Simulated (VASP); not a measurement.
# Hg (P6_3/mmc) in VASP: notebook

The runs below take Hg through single point, with PBEsol+D3(BJ).

Program: VASP 6.6.1. These are calculated values, not measurements. Logs are shortened: lines on timing, memory, paths and dates and some standing lists are left out, and cuts for length are marked.

### 1 The cell of the first run

The structure is hexagonal, space group P6_3/mmc (No. 194). The conventional cell has a = 3.233 Å, b = 3.233 Å, c = 4.691 Å, α = 90.00°, β = 90.00°, γ = 120.00°. Within 3.9 Å of Hg (site symmetry -6m2) lie 12 Hg at 3.00 to 3.23 Å.

### 2 Single point, PBEsol+D3(BJ)

INCAR reads:

```
SYSTEM = Hg
PREC = Accurate
ENCUT = 550
EDIFF = 1E-6
ISMEAR = 0
SIGMA = 0.15
LREAL = .False.
LASPH = .True.
NELM = 120
ALGO = Normal
ISIF = 2
LWAVE = .False.
LCHARG = .False.
GGA = PS
IVDW = 12
NBANDS = 27
GGA_COMPAT = .False.
```

KPOINTS reads:

```
Automatic mesh
0
Gamma
  18 18 10
  0 0 0
```

POSCAR reads:

```
Hg
1.0
    3.2329000000      0.0000000000      0.0000000000
   -1.6164500000      2.7997735279      0.0000000000
    0.0000000000      0.0000000000      4.6914000000
Hg
2
Direct
    0.6666666667      0.3333333333      0.7500000000
    0.3333333333      0.6666666667      0.2500000000
```

Potentials or basis: VASP PAW PBE potentials, release 64 (Hg_sv_GW).

The run is started by

```console
$ cat potpaw_PBE.64/Hg_sv_GW/POTCAR > POTCAR
$ mpirun -np 1 vasp_std > vasp.out
```

OUTCAR:

```text
SYSTEM = Hg
   PREC = Accurate
   ENCUT = 550
   EDIFF = 1E-6
   ISMEAR = 0
   LREAL = .False.
   LASPH = .True.
   NELM = 120
   ISIF = 2
   GGA = PS
   IVDW = 12
 IVDW          = 12

 ion  position               nearest neighbor table
   1  0.667  0.333  0.750-   2 3.00   2 3.00   2 3.00   2 3.00   2 3.00   2 3.00
   2  0.333  0.667  0.250-   1 3.00   1 3.00   1 3.00   1 3.00   1 3.00   1 3.00

  LATTYP: Found a hexagonal cell.
 ALAT       =     3.2329000000
 C/A-ratio  =     1.4511429367

  Lattice vectors:

 A1 = (   3.2329000000,   0.0000000000,   0.0000000000)
 A2 = (  -1.6164500000,   2.7997735279,   0.0000000000)
 A3 = (   0.0000000000,   0.0000000000,   4.6914000000)

Analysis of symmetry for initial positions (statically):
=====================================================================
 Subroutine PRICEL returns:
 Original cell was already a primitive cell.

 Routine SETGRP: Setting up the symmetry group for a
 hexagonal supercell.

 Subroutine GETGRP returns: Found 24 space group operations
 (whereof 12 operations were pure point group operations)
 out of a pool of 24 trial point group operations.

The static configuration has the point symmetry D_3d.
 The point group associated with its full space group is D_6h.

Analysis of symmetry for dynamics (positions and initial velocities):
=====================================================================
 Subroutine PRICEL returns:
 Original cell was already a primitive cell.

 Routine SETGRP: Setting up the symmetry group for a
 hexagonal supercell.

 Subroutine GETGRP returns: Found 24 space group operations
 (whereof 12 operations were pure point group operations)
 out of a pool of 24 trial point group operations.

The dynamic configuration has the point symmetry D_3d.
 The point group associated with its full space group is D_6h.

 Subroutine INISYM returns: Found 24 space group operations
 (whereof 12 operations are pure point group operations),
 and found     1 'primitive' translations

----------------------------------------------------------------------------------------

                                     Primitive cell

  volume of cell :      42.4637

  direct lattice vectors                    reciprocal lattice vectors
     3.232900000  0.000000000  0.000000000     0.309319806  0.178585873  0.000000000
    -1.616450000  2.799773528  0.000000000     0.000000000  0.357171746  0.000000000
     0.000000000  0.000000000  4.691400000     0.000000000  0.000000000  0.213155988

  length of vectors
     3.232900000  3.232900000  4.691400000     0.357171746  0.357171746  0.213155988

  position of ions in fractional coordinates (direct lattice)
     0.666666667  0.333333333  0.750000000
     0.333333333  0.666666667  0.250000000

  ion indices of the primitive-cell ions
   primitive index   ion index
                 1           1
                 2           2

----------------------------------------------------------------------------------------

 KPOINTS: Automatic mesh

Automatic generation of k-mesh.
 Grid dimensions read from file:
 generate k-points for:   18   18   10

 Generating k-lattice:

  Cartesian coordinates                     Fractional coordinates (reciprocal lattice)
     0.017184434  0.009921437  0.000000000     0.055555556  0.000000000  0.000000000
     0.000000000  0.019842875  0.000000000     0.000000000  0.055555556  0.000000000
     0.000000000  0.000000000  0.021315599     0.000000000  0.000000000  0.100000000

  Length of vectors
     0.019842875  0.019842875  0.021315599

  Shift w.r.t. Gamma in fractional coordinates (k-lattice)
     0.000000000  0.000000000  0.000000000

 Subroutine IBZKPT returns following result:
 ===========================================

 Found    222 irreducible k-points:

 Following reciprocal coordinates:
            Coordinates               Weight
  0.000000  0.000000  0.000000      1.000000
  0.055556  0.000000  0.000000      6.000000
  0.111111  0.000000  0.000000      6.000000
  0.166667  0.000000  0.000000      6.000000
  0.222222  0.000000  0.000000      6.000000
  0.277778  0.000000  0.000000      6.000000
[... 16 lines left out ...]
  0.333333  0.111111  0.000000     12.000000
  0.388889  0.111111  0.000000     12.000000
 [... further k-points ...]
   k-points           NKPTS =    222   k-points in BZ     NKDIM =    222   number of bands    NBANDS=     27
   number of dos      NEDOS =    301   number of ions     NIONS =      2
   total plane-waves  NPLWV =  28224
   dimension x,y,z NGX =    28 NGY =   28 NGZ =   36
   dimension x,y,z NGXF=    56 NGYF=   56 NGZF=   72
   ions per type =               2
   NGX,Y,Z   is equivalent  to a cutoff of  14.40, 14.40, 12.76 a.u.
   NGXF,Y,Z  is equivalent  to a cutoff of  28.80, 28.80, 25.51 a.u.
 SYSTEM =  Hg
   PREC   = accura    normal or accurate (medium, high low for compatibility)
   ISTART =      0    job   : 0-new  1-cont  2-samecut
   ICHARG =      2    charge: 1-file 2-atom 10-const
   ISPIN  =      1    spin polarized calculation?
   LNONCOLLINEAR =      F non collinear calculations
   LSORBIT =      F    spin-orbit coupling
   LASPH  =      T    aspherical Exc in radial PAW
   ENCUT  =  550.0 eV  40.42 Ry    6.36 a.u.   6.18  6.18  8.97*2*pi/ulx,y,z
   NELM   =    120;   NELMIN=  2; NELMDL= -5     # of ELM steps
   EDIFF  = 0.1E-05   stopping-criterion for ELM
   LREAL  =      F    real-space projection
[... 7 lines left out ...]
   TEBEG  =    0.0;   TEEND  =   0.0 temperature during run
   PSTRESS=    0.0 pullay stress
   NELECT =      40.0000    total number of electrons
   NUPDOWN=      -1.0000    fix difference up-down
   EMIN   =  10.00;   EMAX   =-10.00  energy-range for DOS
   EFERMI =   0.00;   METHOD = LEGACY
   ISMEAR =     0;   SIGMA  =   0.15  broadening in eV -4-tet -1-fermi 0-gaus
   EFERMI_NEDOS =   21; number of points for ismear=-14 and -15
   IALGO  =     38    algorithm
   IMIX   =      4    mixing-type and parameters
     AMIX     =   0.40;   BMIX     =  1.00
     AMIX_MAG =   1.60;   BMIX_MAG =  1.00
  volume/ion in A,a.u.               =      21.23       143.28
  Fermi-wavevector in a.u.,A,eV,Ry     =   1.604805  3.032642 35.040434  2.575399
  Thomas-Fermi vector in A             =   2.701252
   LORBIT       =      0    0 simple, 1 ext, 2 COOP (PROOUT), +10 PAW based schemes
   GGA     = PS    functional components
   LHFCALC =     F    Hartree Fock is set to
   AEXX    =    0.0000 exact exchange contribution
   IVDW    =    12    specifies the selected vdW correction
   LEPSILON=     F    determine dielectric tensor
   LRPA    =     F    only Hartree local field effects (RPA)
 non-spin polarized calculation
 Gauss-broadening in eV      SIGMA  =   0.15
  energy-cutoff  :      550.00
  volume of cell :       42.46
 maximum number of plane-waves:      1258
 NGX is ok and might be reduce to    28

 number of electron      40.0000001 magnetization

 Free energy of the ion-electron system (eV)
  ---------------------------------------------------
  ext. energy  EPLUGINS =         0.00000000
  ---------------------------------------------------
  free energy    TOTEN  =        -1.05467952 eV

  energy without entropy =       -1.04840457  energy(sigma->0) =       -1.05154204

 E-fermi :   7.1709     XC(G=0): -12.1764

 val. band max:        7.1678488989   @ k =   0.3333   0.0000   0.1000
 cond. band min:       7.1738378240   @ k =   0.0000   0.0000   0.0000
 fundamental gap:      0.0059889251
 Fermi energy:         7.1708533196

 k-point     1 :       0.0000    0.0000    0.0000
  band No.  band energies     occupation
      1    -108.1353      2.00000
      2    -108.1314      2.00000
      3     -56.4813      2.00000
      4     -56.4112      2.00000
      5     -56.4112      2.00000
      6     -56.3967      2.00000
[... 19 lines left out ...]
     26      21.7498      0.00000
     27      21.7508      0.00000

 k-point     2 :       0.0556    0.0000    0.0000
  band No.  band energies     occupation
      1    -108.1353      2.00000
      2    -108.1314      2.00000
      3     -56.4807      2.00000
      4     -56.4119      2.00000
      5     -56.4116      2.00000
      6     -56.3972      2.00000
[... 19 lines left out ...]
     26      22.1729      0.00000
     27      22.2407      0.00000

 k-point     3 :       0.1111    0.0000    0.0000
  band No.  band energies     occupation
      1    -108.1351      2.00000
      2    -108.1315      2.00000
      3     -56.4787      2.00000
      4     -56.4139      2.00000
      5     -56.4126      2.00000
      6     -56.3987      2.00000
[... 19 lines left out ...]
     26      22.3006      0.00000
     27      22.4398      0.00000

 k-point     4 :       0.1667    0.0000    0.0000
  band No.  band energies     occupation
      1    -108.1349      2.00000
      2    -108.1315      2.00000
      3     -56.4757      2.00000
      4     -56.4171      2.00000
      5     -56.4140      2.00000
      6     -56.4011      2.00000
[... 19 lines left out ...]
     26      21.2627      0.00000
     27      21.9581      0.00000
[... 516 lines left out ...]
      4     -56.4285      2.00000
      5     -56.4221      2.00000
      6     -56.4141      2.00000
[... 19 lines left out ...]
     26      19.3962      0.00000
     27      19.4722      0.00000

 k-point    23 :       0.3333    0.1111    0.0000
  band No.  band energies     occupation
      1    -108.1336      2.00000
      2    -108.1319      2.00000
      3     -56.4548      2.00000
      4     -56.4318      2.00000
      5     -56.4229      2.00000
      6     -56.4186      2.00000
[... 19 lines left out ...]
     26      18.9989      0.00000
     27      19.0369      0.00000

 k-point    24 :       0.3889    0.1111    0.0000
  band No.  band energies     occupation
      1    -108.1333      2.00000
      2    -108.1320      2.00000
      3     -56.4506      2.00000
      4     -56.4338      2.00000
      5     -56.4227      2.00000
      6     -56.4224      2.00000
[... 19 lines left out ...]
     26      18.6954      0.00000
     27      18.8192      0.00000

 [... further k-points ...]

------------------------ aborting loop because EDIFF is reached ----------------------------------------

 Edisp (eV)   -0.94383

 E8    (eV) :    -0.6406

  FORCE on cell =-STRESS in cart. coord.  units (eV):
  Direction    XX          YY          ZZ          XY          YZ          ZX
  --------------------------------------------------------------------------------------
  -------------------------------------------------------------------------------------
  Total       0.51083     0.51083     0.38978     0.00000     0.00000     0.00000
  in kB      19.27387    19.27387    14.70680     0.00000     0.00000     0.00000
  external pressure =       17.75 kB  Pullay stress =        0.00 kB

 VOLUME and BASIS-vectors are now :
 -----------------------------------------------------------------------------
  energy-cutoff  :      550.00
  volume of cell :       42.46
      direct lattice vectors                 reciprocal lattice vectors
     3.232900000  0.000000000  0.000000000     0.309319806  0.178585873  0.000000000
    -1.616450000  2.799773528  0.000000000     0.000000000  0.357171746  0.000000000
     0.000000000  0.000000000  4.691400000     0.000000000  0.000000000  0.213155988

 POSITION                                       TOTAL-FORCE (eV/Angst)
 -----------------------------------------------------------------------------------
      1.61645      0.93326      3.51855         0.000000     -0.000000      0.000000
     -0.00000      1.86652      1.17285        -0.000000      0.000000      0.000000
 -----------------------------------------------------------------------------------
    total drift:                                0.000000     -0.000000      0.000000

  FREE ENERGIE OF THE ION-ELECTRON SYSTEM (eV)
  ---------------------------------------------------
  free  energy   TOTEN  =        -1.9985133879 eV

  energy  without entropy=       -1.9922384385  energy(sigma->0) =       -1.99537591
```

Wall time 3.1 min (1 thread of Intel Xeon Platinum 8259CL at 2.50GHz (Skylake/Cascade Lake), shared host); peak memory 0.39 GiB.

Results:

```
Free energy                : -1.9985 eV
Pressure                   : 1.8 GPa
Band gap on the k mesh     : zero (bands 20 and 21 overlap by 1.27 eV)
Dispersion energy per atom : -0.472 eV
```

Caveat: the PAW data sets were made with another functional, which shifts forces and pressure a little; spin-orbit coupling is left out, which moves the levels of the heavy elements.

### 3 Single point, PBEsol+D3(BJ)

This run uses another cell than the first one, of 22.48 Å³/atom.

INCAR reads:

```
PREC = Accurate
ENCUT = 550
EDIFF = 1E-6
ISMEAR = 0
SIGMA = 0.15
LREAL = False
LASPH = True
NELM = 120
ALGO = Normal
ISIF = 2
LWAVE = False
LCHARG = False
GGA = PS
IVDW = 12
NBANDS = 27
GGA_COMPAT = False
```

KPOINTS reads:

```
Automatic mesh
0
Gamma
  18 18 10
```

POSCAR reads:

```
Hg
1.0
    2.9964000000      0.0000000000      0.0000000000
   -1.4982000000      2.5949585199      0.0000000000
    0.0000000000      0.0000000000      5.7834000000
Hg
2
Direct
    0.6666666667      0.3333333333      0.7500000000
    0.3333333333      0.6666666667      0.2500000000
```

Potentials or basis: VASP PAW PBE potentials, release 64 (Hg_sv_GW).

The run is started by

```console
$ cat potpaw_PBE.64/Hg_sv_GW/POTCAR > POTCAR
$ mpirun -np 1 vasp_std > vasp.out
```

Run time: 2.7 min. Hardware: 1 thread of Intel Xeon Platinum 8259CL at 2.50GHz (Skylake/Cascade Lake), shared host; peak memory 0.4 GiB.

The run converged. Its results:

- Free energy: -1.9698 eV
- Pressure: -1.4 GPa
- Band gap on the k mesh: zero (bands 20 and 21 overlap by 3.08 eV)
- Dispersion energy per atom: -0.445 eV

Stress tensor (GPa, compression positive):
```
-0.64  0.00  0.00
 0.00 -0.64  0.00
 0.00  0.00 -2.89
```

Levels at points of the mesh, in eV from the Fermi level:
| k point | band 16 | band 17 | band 18 | band 19 | band 20 | band 21 | band 22 | band 23 | band 24 | band 25 |
| --- | --- | --- | --- | --- | --- | --- | --- | --- | --- | --- |
| (0.00, 0.00, 0.00) | -6.43 | -6.43 | -6.07 | -6.07 | -3.30 | -2.63 | 9.83 | 13.45 | 14.59 | 15.32 |
| (0.50, 0.00, 0.00) | -6.15 | -5.64 | -5.61 | -1.88 | -1.57 | 1.70 | 1.99 | 3.68 | 6.64 | 8.64 |
| (0.00, 0.00, 0.50) | -7.01 | -6.23 | -6.23 | -6.23 | -6.23 | 3.79 | 3.79 | 13.71 | 13.71 | 15.96 |
| (0.50, 0.00, 0.50) | -6.16 | -5.62 | -5.62 | -1.12 | -1.12 | -0.18 | -0.18 | 7.87 | 7.87 | 10.34 |

Caveat: the PAW data sets were made with another functional, which shifts forces and pressure a little; spin-orbit coupling is left out, which moves the levels of the heavy elements.

### 4 Single point, PBEsol+D3(BJ)

This run uses another cell than the first one, of 20.91 Å³/atom.

INCAR reads:

```
ALGO = Normal
EDIFF = 1E-6
ENCUT = 550
GGA = PS
GGA_COMPAT = False
ISIF = 2
ISMEAR = 0
IVDW = 12
LASPH = True
LCHARG = False
LREAL = False
LWAVE = False
NBANDS = 27
NELM = 120
PREC = Accurate
SIGMA = 0.15
```

KPOINTS reads:

```
k-points
0
Gamma
  18 18 10
```

POSCAR reads:

```
Hg
1.0
    3.2723000000      0.0000000000      0.0000000000
   -1.6361500000      2.8338949288      0.0000000000
    0.0000000000      0.0000000000      4.5094000000
Hg
2
Direct
    0.6666666667      0.3333333333      0.7500000000
    0.3333333333      0.6666666667      0.2500000000
```

The run is started by

```console
$ cat potpaw_PBE.64/Hg_sv_GW/POTCAR > POTCAR
$ mpirun -np 1 vasp_std > vasp.out
```

It took 3.7 min on 1 thread of Intel Xeon Platinum 8375C at 2.90GHz (Ice Lake), shared host; peak memory 0.39 GiB.

It converged, with:

- Free energy: -1.9817 eV
- Pressure: 3.5 GPa
- Band gap on the k mesh: zero (bands 20 and 21 overlap by 1.71 eV)
- Dispersion energy per atom: -0.479 eV

Stress tensor (GPa, compression positive):
```
2.92 0.00 0.00
0.00 2.92 0.00
0.00 0.00 4.54
```

Levels at points of the mesh, in eV from the Fermi level:
| k point | band 16 | band 17 | band 18 | band 19 | band 20 | band 21 | band 22 | band 23 | band 24 | band 25 |
| --- | --- | --- | --- | --- | --- | --- | --- | --- | --- | --- |
| (0.00, 0.00, 0.00) | -7.21 | -6.99 | -6.11 | -6.11 | -1.22 | 0.72 | 10.93 | 10.93 | 11.42 | 13.58 |
| (0.50, 0.00, 0.00) | -6.49 | -6.19 | -5.76 | -3.43 | -3.39 | 4.39 | 4.40 | 4.70 | 5.25 | 8.37 |
| (0.00, 0.00, 0.50) | -7.07 | -6.34 | -6.34 | -6.34 | -6.34 | 10.74 | 10.74 | 11.54 | 11.54 | 12.23 |
| (0.50, 0.00, 0.50) | -6.27 | -6.25 | -6.25 | -2.10 | -2.10 | -0.35 | -0.35 | 8.66 | 8.66 | 11.34 |

Caveat: the cell stands under pressure; the PAW data sets were made with another functional, which shifts forces and pressure a little; spin-orbit coupling is left out, which moves the levels of the heavy elements.

### 5 The runs side by side

| cell | gap on the mesh (eV) | pressure (GPa) |
| --- | --- | --- |
| a = 3.233, b = 3.233, c = 4.691 Å, angles 90.0, 90.0, 120.0°, 2 atoms | none | 1.8 |
| a = 2.996, b = 2.996, c = 5.783 Å, angles 90.0, 90.0, 120.0°, 2 atoms | none | -1.4 |
| a = 3.272, b = 3.272, c = 4.509 Å, angles 90.0, 90.0, 120.0°, 2 atoms | none | 3.5 |

Alike in all rows: task single point; level PBEsol+D3(BJ); potentials or basis VASP PAW PBE potentials, release 64 (Hg_sv_GW); no spin polarisation; k mesh 18 × 18 × 10; cutoff (eV) 550; smearing gaussian 0.15 eV.

Caveats: the PAW data sets were made with another functional, which shifts forces and pressure a little; spin-orbit coupling is left out, which moves the levels of the heavy elements; the cell stands under pressure (at least some runs).

Absolute energies hang on the potentials; compare differences alone.
